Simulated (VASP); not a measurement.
# NaF (Fm-3m) in VASP: relaxation of cell and atoms with PBE

Aim: the relaxation of cell and atoms of NaF with PBE.

Program: VASP 6.6.1. These are calculated values, not measurements. Logs are shortened: lines on timing, memory, paths and dates and some standing lists are left out, and cuts for length are marked.

## 1. The cell of the first run

It takes space group Fm-3m (No. 225, cubic). Conventional cell: a = 4.640 Å, b = 4.640 Å, c = 4.640 Å, α = 90.00°, β = 90.00°, γ = 90.00°. Within 3.1 Å of Na (site symmetry m-3m) lie 6 F at 2.32 Å. F (site symmetry m-3m) has 6 Na at 2.32 Å within 3.1 Å.

## 2. Relaxation of cell and atoms, PBE

INCAR

```
SYSTEM = NaF
PREC = Accurate
ENCUT = 600
EDIFF = 1E-6
ISMEAR = 0
SIGMA = 0.02
LREAL = .FALSE.
LASPH = .TRUE.
NELM = 80
ALGO = Normal
ISIF = 3
LWAVE = .FALSE.
LCHARG = .FALSE.
GGA = PE
IBRION = 2
NSW = 100
EDIFFG = -0.005
```

KPOINTS

```
regular mesh
0
G
  9 9 4
  0 0 0
```

POSCAR

```
NaF
1.0
    3.2809750000      0.0000000000      0.0000000000
   -1.6404880000      2.8414080000      0.0000000000
    0.0000000000      0.0000000000      8.0367160000
Na F
3 3
Direct
    0.0000000000      0.0000000000      0.0000000000
    0.3333333300      0.6666666700      0.3333333300
    0.6666666700      0.3333333300      0.6666666700
    0.6666666700      0.3333333300      0.1666666700
    0.0000000000      0.0000000000      0.5000000000
    0.3333333300      0.6666666700      0.8333333300
```

Potentials or basis: VASP PAW PBE potentials, release 64 (Na_pv, F).

Run with:

```sh
$ cat potpaw_PBE.64/Na_pv/POTCAR potpaw_PBE.64/F/POTCAR > POTCAR
$ mpirun -np 1 vasp_std > vasp.out
```

OUTCAR:

```text
SYSTEM = NaF
   PREC = Accurate
   ENCUT = 600
   EDIFF = 1E-6
   ISMEAR = 0
   LREAL = .FALSE.
   LASPH = .TRUE.
   NELM = 80
   ISIF = 3
   GGA = PE
   IBRION = 2
   NSW = 100
   EDIFFG = -0.005

 ion  position               nearest neighbor table
   1  0.000  0.000  0.000-   4 2.32   6 2.32   6 2.32   4 2.32   4 2.32   6 2.32
   2  0.333  0.667  0.333-   4 2.32   5 2.32   4 2.32   4 2.32   5 2.32   5 2.32
   3  0.667  0.333  0.667-   6 2.32   5 2.32   6 2.32   6 2.32   5 2.32   5 2.32
   4  0.667  0.333  0.167-   2 2.32   1 2.32   2 2.32   2 2.32   1 2.32   1 2.32
   5  0.000  0.000  0.500-   3 2.32   2 2.32   3 2.32   2 2.32   3 2.32   2 2.32
   6  0.333  0.667  0.833-   3 2.32   1 2.32   3 2.32   3 2.32   1 2.32   1 2.32

  LATTYP: Found a hexagonal cell.
 ALAT       =     3.2809750000
 C/A-ratio  =     2.4494901668

  Lattice vectors:

 A1 = (   3.2809750000,   0.0000000000,   0.0000000000)
 A2 = (  -1.6404880000,   2.8414080000,   0.0000000000)
 A3 = (   0.0000000000,   0.0000000000,   8.0367160000)

Analysis of symmetry for initial positions (statically):
=====================================================================
 Subroutine PRICEL returns following result:

  LATTYP: Found a face centered cubic cell.
 ALAT       =     4.6399999907

  Lattice vectors:

 A1 = (   1.6404876503,  -0.9471359905,   2.6789053065)
 A2 = (  -0.0000003497,   1.8942720095,   2.6789053065)
 A3 = (  -1.6404873005,  -0.9471360189,   2.6789053869)

   3 primitive cells build up your supercell.

 Routine SETGRP: Setting up the symmetry group for a
 hexagonal supercell.

 Subroutine GETGRP returns: Found 12 space group operations
 (whereof 12 operations were pure point group operations)
 out of a pool of 24 trial point group operations.

The static configuration has the point symmetry D_3d.

Analysis of symmetry for dynamics (positions and initial velocities):
=====================================================================
 Subroutine PRICEL returns following result:

  LATTYP: Found a face centered cubic cell.
 ALAT       =     4.6399999907

  Lattice vectors:

 A1 = (   1.6404876503,  -0.9471359905,   2.6789053065)
 A2 = (  -0.0000003497,   1.8942720095,   2.6789053065)
 A3 = (  -1.6404873005,  -0.9471360189,   2.6789053869)

   3 primitive cells build up your supercell.

 Routine SETGRP: Setting up the symmetry group for a
 hexagonal supercell.

 Subroutine GETGRP returns: Found 12 space group operations
 (whereof 12 operations were pure point group operations)
 out of a pool of 24 trial point group operations.

The dynamic configuration has the point symmetry D_3d.

 Subroutine INISYM returns: Found 12 space group operations
 (whereof 12 operations are pure point group operations),
 and found     3 'primitive' translations

----------------------------------------------------------------------------------------

                                     Primitive cell

  volume of cell :      24.9743

  direct lattice vectors                    reciprocal lattice vectors
     1.640487650 -0.947135991  2.678905307     0.304787458 -0.175969038  0.124428933
    -0.000000350  1.894272009  2.678905307    -0.000000000  0.351938194  0.124428933
    -1.640487301 -0.947136019  2.678905387    -0.304787449 -0.175969151  0.124428933

  length of vectors
     3.280975458  3.280975478  3.280975357     0.373286829  0.373286823  0.373286874

  position of ions in fractional coordinates (direct lattice)
     0.000000000  0.000000000  0.000000000
     0.500000030  0.500000000  0.500000000

  ion indices of the primitive-cell ions
   primitive index   ion index
                 1           1
                 2           4

----------------------------------------------------------------------------------------

 KPOINTS: regular mesh

Automatic generation of k-mesh.
 Grid dimensions read from file:
 generate k-points for:    9    9    4

 Generating k-lattice:

  Cartesian coordinates                     Fractional coordinates (reciprocal lattice)
     0.033865272  0.019552128  0.000000000     0.111111111  0.000000000  0.000000000
     0.000000000  0.039104244  0.000000000     0.000000000  0.111111111  0.000000000
     0.000000000  0.000000000  0.031107233     0.000000000  0.000000000  0.250000000

  Length of vectors
     0.039104250  0.039104244  0.031107233

  Shift w.r.t. Gamma in fractional coordinates (k-lattice)
     0.000000000  0.000000000  0.000000000

 Subroutine IBZKPT returns following result:
 ===========================================

 Found     43 irreducible k-points:

 Following reciprocal coordinates:
            Coordinates               Weight
  0.000000  0.000000  0.000000      1.000000
  0.111111  0.000000  0.000000      6.000000
  0.222222  0.000000  0.000000      6.000000
  0.333333  0.000000  0.000000      6.000000
  0.444444  0.000000  0.000000      6.000000
  0.111111  0.111111  0.000000      6.000000
[... 16 lines left out ...]
  0.222222  0.111111  0.250000     12.000000
 -0.111111  0.333333  0.250000     12.000000
 [... further k-points ...]
   k-points           NKPTS =     43   k-points in BZ     NKDIM =     43   number of bands    NBANDS=     25
   number of dos      NEDOS =    301   number of ions     NIONS =      6
   total plane-waves  NPLWV =  50176
   dimension x,y,z NGX =    28 NGY =   28 NGZ =   64
   dimension x,y,z NGXF=    56 NGYF=   56 NGZF=  128
   ions per type =               3   3
   NGX,Y,Z   is equivalent  to a cutoff of  14.19, 14.19, 13.24 a.u.
   NGXF,Y,Z  is equivalent  to a cutoff of  28.38, 28.38, 26.48 a.u.
 SYSTEM =  NaF
   PREC   = accura    normal or accurate (medium, high low for compatibility)
   ISTART =      0    job   : 0-new  1-cont  2-samecut
   ICHARG =      2    charge: 1-file 2-atom 10-const
   ISPIN  =      1    spin polarized calculation?
   LNONCOLLINEAR =      F non collinear calculations
   LSORBIT =      F    spin-orbit coupling
   LASPH  =      T    aspherical Exc in radial PAW
   ENCUT  =  600.0 eV  44.10 Ry    6.64 a.u.   6.55  6.55 16.05*2*pi/ulx,y,z
   NELM   =     80;   NELMIN=  2; NELMDL= -5     # of ELM steps
   EDIFF  = 0.1E-05   stopping-criterion for ELM
   LREAL  =      F    real-space projection
   EDIFFG = -.5E-02   stopping-criterion for IOM
   NSW    =    100    number of steps for IOM
   IBRION =      2    ionic relax: 0-MD 1-quasi-New 2-CG
   NFREE  =      1    steps in history (QN), initial steepest desc. (CG)
   ISIF   =      3    stress and relaxation
   ISYM   =      2    0-nonsym 1-usesym 2-fastsym
   POTIM  = 0.5000    time-step for ionic-motion
   TEBEG  =    0.0;   TEEND  =   0.0 temperature during run
   PSTRESS=    0.0 pullay stress
   NELECT =      42.0000    total number of electrons
   NUPDOWN=      -1.0000    fix difference up-down
   EMIN   =  10.00;   EMAX   =-10.00  energy-range for DOS
   EFERMI =   0.00;   METHOD = LEGACY
   ISMEAR =     0;   SIGMA  =   0.02  broadening in eV -4-tet -1-fermi 0-gaus
   EFERMI_NEDOS =   21; number of points for ismear=-14 and -15
   IALGO  =     38    algorithm
   IMIX   =      4    mixing-type and parameters
     AMIX     =   0.40;   BMIX     =  1.00
     AMIX_MAG =   1.60;   BMIX_MAG =  1.00
  volume/ion in A,a.u.               =      12.49        84.27
  Fermi-wavevector in a.u.,A,eV,Ry     =   1.349852  2.550851 24.791188  1.822101
  Thomas-Fermi vector in A             =   2.477405
   LORBIT       =      0    0 simple, 1 ext, 2 COOP (PROOUT), +10 PAW based schemes
   GGA     = PE    functional components
   LHFCALC =     F    Hartree Fock is set to
   AEXX    =    0.0000 exact exchange contribution
   IVDW    =     0    specifies the selected vdW correction
   LEPSILON=     F    determine dielectric tensor
   LRPA    =     F    only Hartree local field effects (RPA)
 conjugate gradient relaxation of ions
 non-spin polarized calculation
 Gauss-broadening in eV      SIGMA  =   0.02
  energy-cutoff  :      600.00
  volume of cell :       74.92
 maximum number of plane-waves:      2553
 NGX is ok and might be reduce to    28

--------------------------------------- Ionic step        1  -------------------------------------------

 number of electron      42.0000005 magnetization

 Free energy of the ion-electron system (eV)
  ---------------------------------------------------
  ext. energy  EPLUGINS =         0.00000000
  ---------------------------------------------------
  free energy    TOTEN  =       -25.69414167 eV

  energy without entropy =      -25.69414167  energy(sigma->0) =      -25.69414167

------------------------ aborting loop because EDIFF is reached ----------------------------------------

  FORCE on cell =-STRESS in cart. coord.  units (eV):
  Direction    XX          YY          ZZ          XY          YZ          ZX
  --------------------------------------------------------------------------------------
  -------------------------------------------------------------------------------------
  Total        0.7983314      0.7983316      0.7980614     -0.0000001      0.0000000      0.0000000
  in kB       17.0717749     17.0717785     17.0660009     -0.0000030      0.0000000      0.0000000
  external PRESSURE =      17.0698514 kB  Pullay stress =       0.0000000 kB
[... 105 lines left out ...]
  energy  without entropy=      -25.7079351001  energy(sigma->0) =      -25.70793510

--------------------------------------- Ionic step        4  -------------------------------------------

 number of electron      42.0000005 magnetization

 Free energy of the ion-electron system (eV)
  ---------------------------------------------------
  ext. energy  EPLUGINS =         0.00000000
  ---------------------------------------------------
  free energy    TOTEN  =       -25.70796766 eV

  energy without entropy =      -25.70796766  energy(sigma->0) =      -25.70796766

 E-fermi :  -2.0695     XC(G=0):  -8.9683

 val. band max:       -2.2523853408   @ k =   0.0000   0.0000   0.0000
 cond. band min:       3.8414239908   @ k =   0.0000   0.0000   0.0000
 fundamental gap:      6.0938093316
 Fermi energy:        -2.0694952449

 k-point     1 :       0.0000    0.0000    0.0000
  band No.  band energies     occupation
      1     -21.9430      2.00000
      2     -21.9430      2.00000
      3     -21.3623      2.00000
      4     -21.3253      2.00000
      5     -21.3253      2.00000
      6     -21.3253      2.00000
[... 661 lines left out ...]
     24       9.1779      0.00000
     25      10.9003      0.00000

 [... further k-points ...]

------------------------ aborting loop because EDIFF is reached ----------------------------------------

  FORCE on cell =-STRESS in cart. coord.  units (eV):
  Direction    XX          YY          ZZ          XY          YZ          ZX
  --------------------------------------------------------------------------------------
  -------------------------------------------------------------------------------------
  Total        0.0128850      0.0128850      0.0132596     -0.0000000      0.0000000     -0.0000000
  in kB        0.2659322      0.2659323      0.2736629     -0.0000000      0.0000000     -0.0000000
  external PRESSURE =       0.2685091 kB  Pullay stress =       0.0000000 kB
[... 21 lines left out ...]
  FREE ENERGIE OF THE ION-ELECTRON SYSTEM (eV)
  ---------------------------------------------------
  free  energy   TOTEN  =       -25.7079676646 eV

  energy  without entropy=      -25.7079676646  energy(sigma->0) =      -25.70796766

 reached required accuracy - stopping structural energy minimisation
```

Wall time 93 s (1 thread of Intel Xeon 6975P-C (Granite Rapids), shared host); peak memory 0.25 GiB.

Results:

```yaml
Free_energy: -25.7080 eV
Relaxed_volume: 12.94 Å³/atom
Relaxed_cell: a = 3.320 Å, b = 3.320 Å, c = 8.132 Å, α = 90.00°, β = 90.00°, γ = 120.00°
Space_group_after_relaxing_to_0.1_Å: Fm-3m (No. 225)
Energy_gained_by_relaxing: 2.3 meV/atom
Ionic_steps: 4
Pressure_after_relaxing: 0.0 GPa
Band_gap_on_the_k_mesh: 6.09 eV
```

The path:
| step | energy change (eV) | largest force (eV/Å) | pressure (GPa) | volume (Å³) |
| --- | --- | --- | --- | --- |
| 1 | 0.0000 | 0.0000 | 1.71 | 74.92 |
| 2 | -0.0110 | 0.0000 | 0.75 | 76.37 |
| 3 | -0.0138 | 0.0000 | -0.07 | 77.74 |
| 4 | -0.0138 | 0.0000 | 0.03 | 77.63 |

Final structure:
```
CELL_PARAMETERS angstrom
3.32001 0.00000 0.00000
-1.66001 2.87522 0.00000
0.00000 0.00000 8.13231
ATOMIC_POSITIONS crystal
Na 0.00000 0.00000 0.00000
Na 0.33333 0.66667 0.33333
Na 0.66667 0.33333 0.66667
F 0.66667 0.33333 0.16667
F 0.00000 0.00000 0.50000
F 0.33333 0.66667 0.83333
```

Levels at points of the mesh, in eV from the valence-band top:
| k point | band 18 | band 19 | band 20 | band 21 | band 22 | band 23 | band 24 | band 25 |
| --- | --- | --- | --- | --- | --- | --- | --- | --- |
| (0.00, 0.00, 0.00) | -0.18 | 0.00 | 0.00 | 0.00 | 6.09 | 8.95 | 8.95 | 13.72 |
| (0.00, 0.00, 0.50) | -0.06 | -0.06 | -0.06 | -0.06 | 7.00 | 7.00 | 10.54 | 12.14 |

A k mesh can miss the band edges.
